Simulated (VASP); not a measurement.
# ZnSe (F-43m) in VASP: single point with LDA

Aim: the single point of ZnSe with LDA.

Program: VASP 6.6.1. These are calculated values, not measurements. Logs are shortened: lines on timing, memory, paths and dates and some standing lists are left out, and cuts for length are marked.

### 1 The cell of the first run

Symmetry: F-43m, No. 216, cubic system. Conventional cell: a = 5.567 Å, b = 5.567 Å, c = 5.567 Å, α = 90.00°, β = 90.00°, γ = 90.00°. Zn (site symmetry -43m) has 4 Se at 2.41 Å within 3.2 Å. Se (site symmetry -43m) has 4 Zn at 2.41 Å within 3.2 Å.

### 2 Single point, LDA

INCAR reads:

```
SYSTEM = ZnSe
PREC = Accurate ; ENCUT = 500
EDIFF = 1E-6 ; ISMEAR = 0
SIGMA = 0.02 ; LREAL = .FALSE.
LASPH = .TRUE. ; NELM = 120
ALGO = Normal ; ISIF = 2
LWAVE = .FALSE. ; LCHARG = .FALSE.
NBANDS = 16 ; GGA_COMPAT = .FALSE.
```

KPOINTS reads:

```
regular mesh
0
G
  8 8 8
  0 0 0
```

POSCAR reads:

```
ZnSe
1.0
    0.0000000000      2.7836741099      2.7836741099
    2.7836741099      0.0000000000      2.7836741099
    2.7836741099      2.7836741099      0.0000000000
Zn Se
1 1
Direct
    0.0000000000      0.0000000000      0.0000000000
    0.2500000000      0.2500000000      0.2500000000
```

Potentials or basis: VASP PAW LDA potentials, release 64 (Zn, Se).

Started as:

```console
$ cat potpaw_LDA.64/Zn/POTCAR potpaw_LDA.64/Se/POTCAR > POTCAR
$ mpirun -np 1 vasp_std > vasp.out
```

OUTCAR:

```text
SYSTEM = ZnSe
   PREC = Accurate
   ENCUT = 500
   EDIFF = 1E-6
   ISMEAR = 0
   LREAL = .FALSE.
   LASPH = .TRUE.
   NELM = 120
   ISIF = 2

 ion  position               nearest neighbor table
   1  0.000  0.000  0.000-   2 2.41   2 2.41   2 2.41   2 2.41
   2  0.250  0.250  0.250-   1 2.41   1 2.41   1 2.41   1 2.41

  LATTYP: Found a face centered cubic cell.
 ALAT       =     5.5673482198

  Lattice vectors:

 A1 = (   0.0000000000,   2.7836741099,   2.7836741099)
 A2 = (   2.7836741099,   0.0000000000,   2.7836741099)
 A3 = (   2.7836741099,   2.7836741099,   0.0000000000)

Analysis of symmetry for initial positions (statically):
=====================================================================
 Subroutine PRICEL returns:
 Original cell was already a primitive cell.

 Routine SETGRP: Setting up the symmetry group for a
 face centered cubic supercell.

 Subroutine GETGRP returns: Found 24 space group operations
 (whereof 24 operations were pure point group operations)
 out of a pool of 48 trial point group operations.

The static configuration has the point symmetry T_d .

Analysis of symmetry for dynamics (positions and initial velocities):
=====================================================================
 Subroutine PRICEL returns:
 Original cell was already a primitive cell.

 Routine SETGRP: Setting up the symmetry group for a
 face centered cubic supercell.

 Subroutine GETGRP returns: Found 24 space group operations
 (whereof 24 operations were pure point group operations)
 out of a pool of 48 trial point group operations.

The dynamic configuration has the point symmetry T_d .

 Subroutine INISYM returns: Found 24 space group operations
 (whereof 24 operations are pure point group operations),
 and found     1 'primitive' translations

----------------------------------------------------------------------------------------

                                     Primitive cell

  volume of cell :      43.1405

  direct lattice vectors                    reciprocal lattice vectors
     0.000000000  2.783674110  2.783674110    -0.179618727  0.179618727  0.179618727
     2.783674110  0.000000000  2.783674110     0.179618727 -0.179618727  0.179618727
     2.783674110  2.783674110  0.000000000     0.179618727  0.179618727 -0.179618727

  length of vectors
     3.936709679  3.936709679  3.936709679     0.311108761  0.311108761  0.311108761

  position of ions in fractional coordinates (direct lattice)
     0.000000000  0.000000000  0.000000000
     0.250000000  0.250000000  0.250000000

[... 77 lines left out ...]
   LREAL  =      F    real-space projection
   EDIFFG = 0.1E-04   stopping-criterion for IOM
   NSW    =      0    number of steps for IOM
   IBRION =     -1    ionic relax: 0-MD 1-quasi-New 2-CG
   NFREE  =      0    steps in history (QN), initial steepest desc. (CG)
   ISIF   =      2    stress and relaxation
   ISYM   =      2    0-nonsym 1-usesym 2-fastsym
   POTIM  = 0.5000    time-step for ionic-motion
   TEBEG  =    0.0;   TEEND  =   0.0 temperature during run
   PSTRESS=    0.0 pullay stress
   NELECT =      18.0000    total number of electrons
   NUPDOWN=      -1.0000    fix difference up-down
   EMIN   =  10.00;   EMAX   =-10.00  energy-range for DOS
   EFERMI =   0.00;   METHOD = LEGACY
   ISMEAR =     0;   SIGMA  =   0.02  broadening in eV -4-tet -1-fermi 0-gaus
   EFERMI_NEDOS =   21; number of points for ismear=-14 and -15
   IALGO  =     38    algorithm
   IMIX   =      4    mixing-type and parameters
     AMIX     =   0.40;   BMIX     =  1.00
     AMIX_MAG =   1.60;   BMIX_MAG =  1.00
  volume/ion in A,a.u.               =      21.57       145.56
  Fermi-wavevector in a.u.,A,eV,Ry     =   1.223312  2.311725 20.361017  1.496493
  Thomas-Fermi vector in A             =   2.358428
   LORBIT       =      0    0 simple, 1 ext, 2 COOP (PROOUT), +10 PAW based schemes
   GGA     = CA    functional components
   LHFCALC =     F    Hartree Fock is set to
   AEXX    =    0.0000 exact exchange contribution
   IVDW    =     0    specifies the selected vdW correction
   LEPSILON=     F    determine dielectric tensor
   LRPA    =     F    only Hartree local field effects (RPA)
 non-spin polarized calculation
 Gauss-broadening in eV      SIGMA  =   0.02
  energy-cutoff  :      500.00
  volume of cell :       43.14
 maximum number of plane-waves:      1108
 NGX is ok and might be reduce to    30

 number of electron      17.9999987 magnetization

 Free energy of the ion-electron system (eV)
  ---------------------------------------------------
  ext. energy  EPLUGINS =         0.00000000
  ---------------------------------------------------
  free energy    TOTEN  =        -7.37165831 eV

  energy without entropy =       -7.37165831  energy(sigma->0) =       -7.37165831

 E-fermi :   2.1092     XC(G=0):  -9.9384

 val. band max:        1.9929143700   @ k =   0.0000   0.0000   0.0000
 cond. band min:       3.2830695210   @ k =   0.0000   0.0000   0.0000
 fundamental gap:      1.2901551510
 Fermi energy:         2.1091983265

 k-point     1 :       0.0000    0.0000    0.0000
  band No.  band energies     occupation
      1     -11.6546      2.00000
      2      -4.8933      2.00000
      3      -4.8933      2.00000
      4      -4.8933      2.00000
      5      -4.4846      2.00000
      6      -4.4846      2.00000
[... 433 lines left out ...]
      3      -4.7391      2.00000
      4      -4.5256      2.00000
      5      -4.4775      2.00000
      6      -4.2455      2.00000
[... 8 lines left out ...]
     15      14.7917      0.00000
     16      15.6727      0.00000

 [... further k-points ...]

------------------------ aborting loop because EDIFF is reached ----------------------------------------

  FORCE on cell =-STRESS in cart. coord.  units (eV):
  Direction    XX          YY          ZZ          XY          YZ          ZX
  --------------------------------------------------------------------------------------
  -------------------------------------------------------------------------------------
  Total        0.0998299      0.0998299      0.0998299      0.0000000      0.0000000      0.0000000
  in kB        3.7075420      3.7075420      3.7075420      0.0000000      0.0000000      0.0000000
  external PRESSURE =       3.7075420 kB  Pullay stress =       0.0000000 kB

 VOLUME and BASIS-vectors are now :
 -----------------------------------------------------------------------------
  energy-cutoff  :      500.00
  volume of cell :       43.14
      direct lattice vectors                 reciprocal lattice vectors
     0.000000000  2.783674110  2.783674110    -0.179618727  0.179618727  0.179618727
     2.783674110  0.000000000  2.783674110     0.179618727 -0.179618727  0.179618727
     2.783674110  2.783674110  0.000000000     0.179618727  0.179618727 -0.179618727

 POSITION                                       TOTAL-FORCE (eV/Angst)
 -----------------------------------------------------------------------------------
      0.00000      0.00000      0.00000         0.000000      0.000000      0.000000
      1.39184      1.39184      1.39184        -0.000000     -0.000000     -0.000000
 -----------------------------------------------------------------------------------
    total drift:                               -0.000000     -0.000000      0.000000

  FREE ENERGIE OF THE ION-ELECTRON SYSTEM (eV)
  ---------------------------------------------------
  free  energy   TOTEN  =        -7.3716583059 eV

  energy  without entropy=       -7.3716583059  energy(sigma->0) =       -7.37165831
```

stdout:

```text
POSCAR found type information on POSCAR ZnSe
 POSCAR found :  2 types and       2 ions
 scaLAPACK will be used
 LDA part: xc-table for (Slater(with rela. corr.)+CA(PZ))
 , standard interpolation
 POSCAR, INCAR and KPOINTS ok, starting setup
 FFT: planning ... GRIDC
 FFT: planning ... GRID_SOFT
 FFT: planning ... GRID
 WAVECAR not read
 entering main loop
```

Run time: 22 s. Hardware: 1 thread of Intel Xeon 8481C, shared host; peak memory 0.15 GiB.

What came out:

```
Free energy            : -7.3717 eV
Pressure               : 0.4 GPa
Band gap on the k mesh : 1.29 eV
```

Levels at points of the mesh, in eV from the valence-band top:
```csv
k point,band 7,band 8,band 9,band 10,band 11,band 12
"(0.00, 0.00, 0.00)",0.00,0.00,0.00,1.29,5.68,5.68
"(0.50, 0.00, 0.00)",-5.64,-0.96,-0.96,2.47,6.27,6.27
"(0.50, 0.50, 0.00)",-5.07,-2.40,-2.40,2.69,3.31,10.93
```
